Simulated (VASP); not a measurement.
# TaN (P-62m) in VASP: notebook

TaN is run at these levels: LDA; tasks: single point.

Program: VASP 6.6.1. These are calculated values, not measurements. Logs are shortened: lines on timing, memory, paths and dates and some standing lists are left out, and cuts for length are marked.

### Step 1. The cell of the first run

It takes space group P-62m (No. 189, hexagonal). Conventional cell: a = 5.196 Å, b = 5.196 Å, c = 2.911 Å, α = 90.00°, β = 90.00°, γ = 120.00°. Within 3.0 Å of Ta (site symmetry -6) lie 6 N at 2.16 Å and 5 Ta at 2.91 to 3.00 Å. Within 2.7 Å of Ta (site symmetry -62m) lie 3 N at 2.04 Å. N (site symmetry m2m) has 5 Ta at 2.04 to 2.16 Å and 6 N at 2.77 to 2.91 Å within 3.0 Å.

### Step 2. Single point, LDA

Input file INCAR:

```
SYSTEM = TaN
  PREC = Accurate
  ENCUT = 600
  EDIFF = 1E-6
  ISMEAR = -1
  SIGMA = 0.1
  LREAL = .False.
  LASPH = .True.
  NELM = 120
  ALGO = Normal
  ISIF = 2
  LWAVE = .False.
  LCHARG = .False.
  GGA = CA
  NBANDS = 33
  GGA_COMPAT = .False.
```

Input file KPOINTS:

```
regular mesh
0
Gamma
  2 2 4
  0 0 0
```

Input file POSCAR:

```
TaN
1.0
    5.1960000000      0.0000000000      0.0000000000
   -2.5980000000      4.4998680000      0.0000000000
    0.0000000000      0.0000000000      2.9110000000
Ta N
3 3
Direct
    0.3333333333      0.6666666667      0.5000000000
    0.6666666667      0.3333333333      0.5000000000
    0.0000000000      0.0000000000      0.0000000000
    0.3928500000      0.0000000000      0.0000000000
    0.6071500000      0.6071500000      0.0000000000
    0.0000000000      0.3928500000      0.0000000000
```

Potentials or basis: VASP PAW LDA potentials, release 64 (Ta_pv, N).

Launch:

```console
$ cat potpaw_LDA.64/Ta_pv/POTCAR potpaw_LDA.64/N/POTCAR > POTCAR
$ mpirun -np 1 vasp_std > vasp.out
```

OUTCAR:

```text
SYSTEM = TaN
   PREC = Accurate
   ENCUT = 600
   EDIFF = 1E-6
   ISMEAR = -1
   LREAL = .False.
   LASPH = .True.
   NELM = 120
   ISIF = 2
   GGA = CA

 ion  position               nearest neighbor table
   1  0.333  0.667  0.500-   5 2.16   5 2.16   6 2.16   6 2.16   4 2.16   4 2.16   2 3.00   2 3.00
                             2 3.00   3 3.33   3 3.33   3 3.33   3 3.33   3 3.33   3 3.33
   2  0.667  0.333  0.500-   6 2.16   6 2.16   4 2.16   4 2.16   5 2.16   5 2.16   1 3.00   1 3.00
                             1 3.00   3 3.33   3 3.33   3 3.33   3 3.33   3 3.33   3 3.33
   3  0.000  0.000  0.000-   4 2.04   5 2.04   6 2.04   2 3.33   1 3.33   1 3.33   2 3.33   2 3.33
                             2 3.33   1 3.33   1 3.33   2 3.33   2 3.33   1 3.33   1 3.33
   4  0.393  0.000  0.000-   3 2.04   1 2.16   1 2.16   2 2.16   2 2.16
   5  0.607  0.607  0.000-   3 2.04   1 2.16   1 2.16   2 2.16   2 2.16
   6  0.000  0.393  0.000-   3 2.04   2 2.16   2 2.16   1 2.16   1 2.16

  LATTYP: Found a hexagonal cell.
 ALAT       =     5.1960000000
 C/A-ratio  =     0.5602386451

  Lattice vectors:

 A1 = (   5.1960000000,   0.0000000000,   0.0000000000)
 A2 = (  -2.5980000000,   4.4998680000,   0.0000000000)
 A3 = (   0.0000000000,   0.0000000000,   2.9110000000)

Analysis of symmetry for initial positions (statically):
=====================================================================
 Subroutine PRICEL returns:
 Original cell was already a primitive cell.

 Routine SETGRP: Setting up the symmetry group for a
 hexagonal supercell.

 Subroutine GETGRP returns: Found 12 space group operations
 (whereof 12 operations were pure point group operations)
 out of a pool of 24 trial point group operations.

The static configuration has the point symmetry D_3h.

Analysis of symmetry for dynamics (positions and initial velocities):
=====================================================================
 Subroutine PRICEL returns:
 Original cell was already a primitive cell.

 Routine SETGRP: Setting up the symmetry group for a
 hexagonal supercell.

 Subroutine GETGRP returns: Found 12 space group operations
 (whereof 12 operations were pure point group operations)
 out of a pool of 24 trial point group operations.

The dynamic configuration has the point symmetry D_3h.

 Subroutine INISYM returns: Found 12 space group operations
 (whereof 12 operations are pure point group operations),
[... 85 lines left out ...]
   EDIFF  = 0.1E-05   stopping-criterion for ELM
   LREAL  =      F    real-space projection
   EDIFFG = 0.1E-04   stopping-criterion for IOM
   NSW    =      0    number of steps for IOM
   IBRION =     -1    ionic relax: 0-MD 1-quasi-New 2-CG
   NFREE  =      0    steps in history (QN), initial steepest desc. (CG)
   ISIF   =      2    stress and relaxation
   ISYM   =      2    0-nonsym 1-usesym 2-fastsym
   POTIM  = 0.5000    time-step for ionic-motion
   TEBEG  =    0.0;   TEEND  =   0.0 temperature during run
   PSTRESS=    0.0 pullay stress
   NELECT =      48.0000    total number of electrons
   NUPDOWN=      -1.0000    fix difference up-down
   EMIN   =  10.00;   EMAX   =-10.00  energy-range for DOS
   EFERMI =   0.00;   METHOD = LEGACY
   ISMEAR =    -1;   SIGMA  =   0.10  broadening in eV -4-tet -1-fermi 0-gaus
   EFERMI_NEDOS =   21; number of points for ismear=-14 and -15
   IALGO  =     38    algorithm
   IMIX   =      4    mixing-type and parameters
     AMIX     =   0.40;   BMIX     =  1.00
     AMIX_MAG =   1.60;   BMIX_MAG =  1.00
  volume/ion in A,a.u.               =      11.34        76.55
  Fermi-wavevector in a.u.,A,eV,Ry     =   1.457197  2.753703 28.890916  2.123422
  Thomas-Fermi vector in A             =   2.574026
   LORBIT       =      0    0 simple, 1 ext, 2 COOP (PROOUT), +10 PAW based schemes
   GGA     = CA    functional components
   LHFCALC =     F    Hartree Fock is set to
   AEXX    =    0.0000 exact exchange contribution
   IVDW    =     0    specifies the selected vdW correction
   LEPSILON=     F    determine dielectric tensor
   LRPA    =     F    only Hartree local field effects (RPA)
 non-spin polarized calculation
  energy-cutoff  :      600.00
  volume of cell :       68.06
 maximum number of plane-waves:      2292
 NGX is ok and might be reduce to    42

 number of electron      48.0000004 magnetization

 Free energy of the ion-electron system (eV)
  ---------------------------------------------------
  ext. energy  EPLUGINS =         0.00000000
  ---------------------------------------------------
  free energy    TOTEN  =       -73.94352412 eV

  energy without entropy =      -73.93967031  energy(sigma->0) =      -73.94159722

 E-fermi :   7.8593     XC(G=0): -13.2418

 val. band max:        7.2700686829   @ k =   0.0000   0.0000   0.0000
 cond. band min:       8.4363224435   @ k =   0.5000   0.0000   0.2500
 fundamental gap:      1.1662537606
 Fermi energy:         7.8593135125

 k-point     1 :       0.0000    0.0000    0.0000
  band No.  band energies     occupation
      1     -27.8757      2.00000
      2     -27.8757      2.00000
      3     -27.5145      2.00000
      4     -27.5145      2.00000
      5     -27.3547      2.00000
      6     -27.2452      2.00000
[... 205 lines left out ...]
     32      12.9953      0.00000
     33      13.6544      0.00000

------------------------ aborting loop because EDIFF is reached ----------------------------------------

  FORCE on cell =-STRESS in cart. coord.  units (eV):
  Direction    XX          YY          ZZ          XY          YZ          ZX
  --------------------------------------------------------------------------------------
  -------------------------------------------------------------------------------------
  Total       -3.1107632     -3.1107632     -3.5139825      0.0000000      0.0000000     -0.0000000
  in kB      -73.2261852    -73.2261853    -82.7178144      0.0000000      0.0000000     -0.0000000
  external PRESSURE =     -76.3900616 kB  Pullay stress =       0.0000000 kB

 VOLUME and BASIS-vectors are now :
 -----------------------------------------------------------------------------
  energy-cutoff  :      600.00
  volume of cell :       68.06
      direct lattice vectors                 reciprocal lattice vectors
     5.196000000  0.000000000  0.000000000     0.192455735  0.111114370  0.000000000
    -2.598000000  4.499868000  0.000000000     0.000000000  0.222228741  0.000000000
     0.000000000  0.000000000  2.911000000     0.000000000  0.000000000  0.343524562

 POSITION                                       TOTAL-FORCE (eV/Angst)
 -----------------------------------------------------------------------------------
     -0.00000      2.99991      1.45550         0.000000      0.000000      0.000000
      2.59800      1.49996      1.45550         0.000000      0.000000      0.000000
      0.00000      0.00000      0.00000         0.000000      0.000000      0.000000
      2.04125      0.00000      0.00000         0.053697      0.000000      0.000000
      1.57738      2.73209      0.00000        -0.026849     -0.046503      0.000000
     -1.02062      1.76777      0.00000        -0.026849      0.046503     -0.000000
 -----------------------------------------------------------------------------------
    total drift:                               -0.000000     -0.000001     -0.000000

  FREE ENERGIE OF THE ION-ELECTRON SYSTEM (eV)
  ---------------------------------------------------
  free  energy   TOTEN  =       -73.9435241231 eV

  energy  without entropy=      -73.9396703089  energy(sigma->0) =      -73.94159722
```

OSZICAR:

```text
N       E                     dE             d eps       ncg     rms          rms(c)
DAV:   1     0.483763579831E+03    0.48376E+03   -0.28648E+04   396   0.170E+03
DAV:   2    -0.518499978348E+02   -0.53561E+03   -0.50702E+03   456   0.476E+02
DAV:   3    -0.834249398014E+02   -0.31575E+02   -0.31059E+02   493   0.109E+02
DAV:   4    -0.840276943919E+02   -0.60275E+00   -0.59806E+00   504   0.146E+01
DAV:   5    -0.840409733970E+02   -0.13279E-01   -0.13248E-01   488   0.178E+00    0.432E+01
DAV:   6    -0.743729385139E+02    0.96680E+01   -0.51073E+01   485   0.373E+01    0.179E+01
DAV:   7    -0.740513317298E+02    0.32161E+00   -0.23332E+00   494   0.812E+00    0.104E+01
DAV:   8    -0.739643413511E+02    0.86990E-01   -0.39121E-01   488   0.384E+00    0.937E-01
DAV:   9    -0.739451063253E+02    0.19235E-01   -0.44318E-02   519   0.168E+00    0.411E-01
DAV:  10    -0.739438265709E+02    0.12798E-02   -0.13982E-02   455   0.555E-01    0.184E-01
DAV:  11    -0.739436023667E+02    0.22420E-03   -0.23556E-03   486   0.301E-01    0.664E-02
DAV:  12    -0.739435226145E+02    0.79752E-04   -0.35907E-04   463   0.958E-02    0.164E-02
DAV:  13    -0.739435240587E+02   -0.14442E-05   -0.15762E-05   453   0.221E-02    0.501E-03
DAV:  14    -0.739435241231E+02   -0.64405E-07   -0.29269E-07   252   0.369E-03
   1 F= -.73943524E+02 E0= -.73941597E+02  d E =-.385381E-02
```

stdout:

```text
POSCAR found type information on POSCAR TaN
 POSCAR found :  2 types and       6 ions
 scaLAPACK will be used
 LDA part: xc-table for (Slater(with rela. corr.)+CA(PZ))
 , standard interpolation
 POSCAR, INCAR and KPOINTS ok, starting setup
 FFT: planning ... GRIDC
 FFT: planning ... GRID_SOFT
 FFT: planning ... GRID
 WAVECAR not read
 entering main loop
```

It took 18 s on 1 thread of Intel Xeon 8481C, shared host; peak memory 0.17 GiB.

Results:

```yaml
Free_energy: -73.9435 eV
Pressure: -7.6 GPa
Largest_force: 0.054 eV/Å
Band_gap_on_the_k_mesh: zero (bands 24 and 25 overlap by 2.79 eV)
```

Forces on the atoms (eV/Å):
```
Ta   0.000  0.000  0.000
Ta   0.000  0.000  0.000
Ta   0.000  0.000  0.000
N    0.054  0.000  0.000
N   -0.027 -0.047  0.000
N   -0.027  0.047  0.000
```

Caveat: the k points lie up to 0.70 Å⁻¹ apart, too coarse for converged energies and pressures of a metal; spin-orbit coupling is left out, which moves the levels of the heavy elements.

### Step 3. Single point, LDA

Input file INCAR:

```
  PREC = Accurate
  ENCUT = 600
  EDIFF = 1E-6
  ISMEAR = -1
  SIGMA = 0.1
  LREAL = False
  LASPH = True
  NELM = 120
  ALGO = Normal
  ISIF = 2
  LWAVE = False
  LCHARG = True
  LELF = True
  LVHAR = True
  NBANDS = 33
  GGA_COMPAT = False
```

Input file KPOINTS:

```
Automatic mesh
0
Gamma
  5 5 8
```

POSCAR is that of step 2.

Potentials or basis: VASP PAW LDA potentials, release 64 (Ta_pv, N).

Launch:

```console
$ cat potpaw_LDA.64/Ta_pv/POTCAR potpaw_LDA.64/N/POTCAR > POTCAR
$ mpirun -np 1 vasp_std > vasp.out
```

OUTCAR:

```text
PREC = Accurate
   ENCUT = 600
   EDIFF = 1E-6
   ISMEAR = -1
   LREAL = False
   LASPH = True
   NELM = 120
   ISIF = 2

 ion  position               nearest neighbor table
   1  0.333  0.667  0.500-   5 2.16   5 2.16   6 2.16   6 2.16   4 2.16   4 2.16   2 3.00   2 3.00
                             2 3.00   3 3.33   3 3.33   3 3.33   3 3.33   3 3.33   3 3.33
   2  0.667  0.333  0.500-   6 2.16   6 2.16   4 2.16   4 2.16   5 2.16   5 2.16   1 3.00   1 3.00
                             1 3.00   3 3.33   3 3.33   3 3.33   3 3.33   3 3.33   3 3.33
   3  0.000  0.000  0.000-   4 2.04   5 2.04   6 2.04   2 3.33   1 3.33   1 3.33   2 3.33   2 3.33
                             2 3.33   1 3.33   1 3.33   2 3.33   2 3.33   1 3.33   1 3.33
   4  0.393  0.000  0.000-   3 2.04   1 2.16   1 2.16   2 2.16   2 2.16
   5  0.607  0.607  0.000-   3 2.04   1 2.16   1 2.16   2 2.16   2 2.16
   6  0.000  0.393  0.000-   3 2.04   2 2.16   2 2.16   1 2.16   1 2.16

  LATTYP: Found a hexagonal cell.
 ALAT       =     5.1960000000
 C/A-ratio  =     0.5602386451

  Lattice vectors:

 A1 = (   5.1960000000,   0.0000000000,   0.0000000000)
 A2 = (  -2.5980000000,   4.4998680000,   0.0000000000)
 A3 = (   0.0000000000,   0.0000000000,   2.9110000000)

Analysis of symmetry for initial positions (statically):
[... 190 lines left out ...]
      2     -27.8446      2.00000
      3     -27.4876      2.00000
      4     -27.4876      2.00000
      5     -27.3127      2.00000
      6     -27.2025      2.00000
[... 853 lines left out ...]
     32      13.0500      0.00000
     33      13.4248      0.00000

 [... further k-points ...]

------------------------ aborting loop because EDIFF is reached ----------------------------------------

  FORCE on cell =-STRESS in cart. coord.  units (eV):
  Direction    XX          YY          ZZ          XY          YZ          ZX
  --------------------------------------------------------------------------------------
  -------------------------------------------------------------------------------------
  Total       -3.1592859     -3.1592859     -4.2998261      0.0000000     -0.0000000      0.0000000
  in kB      -74.3683916    -74.3683917   -101.2162745      0.0000000     -0.0000000      0.0000000
  external PRESSURE =     -83.3176859 kB  Pullay stress =       0.0000000 kB

 VOLUME and BASIS-vectors are now :
 -----------------------------------------------------------------------------
  energy-cutoff  :      600.00
  volume of cell :       68.06
      direct lattice vectors                 reciprocal lattice vectors
     5.196000000  0.000000000  0.000000000     0.192455735  0.111114370  0.000000000
    -2.598000000  4.499868000  0.000000000     0.000000000  0.222228741  0.000000000
     0.000000000  0.000000000  2.911000000     0.000000000  0.000000000  0.343524562

 POSITION                                       TOTAL-FORCE (eV/Angst)
 -----------------------------------------------------------------------------------
     -0.00000      2.99991      1.45550         0.000000      0.000000     -0.000000
      2.59800      1.49996      1.45550         0.000000      0.000000     -0.000000
      0.00000      0.00000      0.00000         0.000000      0.000000     -0.000000
      2.04125      0.00000      0.00000        -0.060489      0.000000     -0.000000
      1.57738      2.73209      0.00000         0.030245      0.052385     -0.000000
     -1.02062      1.76777      0.00000         0.030245     -0.052385      0.000000
 -----------------------------------------------------------------------------------
    total drift:                               -0.000000     -0.000001     -0.000000

  FREE ENERGIE OF THE ION-ELECTRON SYSTEM (eV)
  ---------------------------------------------------
  free  energy   TOTEN  =       -74.1118322699 eV

  energy  without entropy=      -74.0852204841  energy(sigma->0) =      -74.09852638
```

stdout:

```text
POSCAR found type information on POSCAR TaN
 POSCAR found :  2 types and       6 ions
 scaLAPACK will be used
 LDA part: xc-table for (Slater(with rela. corr.)+CA(PZ))
 , standard interpolation
 POSCAR, INCAR and KPOINTS ok, starting setup
 FFT: planning ... GRIDC
 FFT: planning ... GRID_SOFT
 FFT: planning ... GRID
 WAVECAR not read
 entering main loop
```

Wall time 77 s (1 thread of Intel Xeon 8481C, shared host); peak memory 0.2 GiB.

Results:

* Free energy: -74.1118 eV
* Pressure: -8.3 GPa
* Largest force: 0.060 eV/Å
* Band gap on the k mesh: zero (bands 24 and 25 overlap by 3.08 eV)

Forces on the atoms (eV/Å):
```
Ta   0.000  0.000  0.000
Ta   0.000  0.000  0.000
Ta   0.000  0.000  0.000
N   -0.060  0.000  0.000
N    0.030  0.052  0.000
N    0.030 -0.052  0.000
```

Levels at points of the mesh, in eV from the Fermi level:
| k point | band 20 | band 21 | band 22 | band 23 | band 24 | band 25 | band 26 | band 27 | band 28 | band 29 |
| --- | --- | --- | --- | --- | --- | --- | --- | --- | --- | --- |
| (0.00, 0.00, 0.00) | -5.11 | -4.32 | -3.40 | -2.02 | -1.03 | -1.03 | 0.42 | 0.42 | 1.70 | 1.80 |
| (0.00, 0.00, 0.50) | -4.57 | -4.40 | -2.96 | -2.96 | 1.77 | 1.77 | 1.90 | 2.08 | 2.08 | 3.15 |

Caveat: the cell stands under tension; spin-orbit coupling is left out, which moves the levels of the heavy elements.

The gap in the log of VASP goes by the Fermi energy; the results here count the filled bands.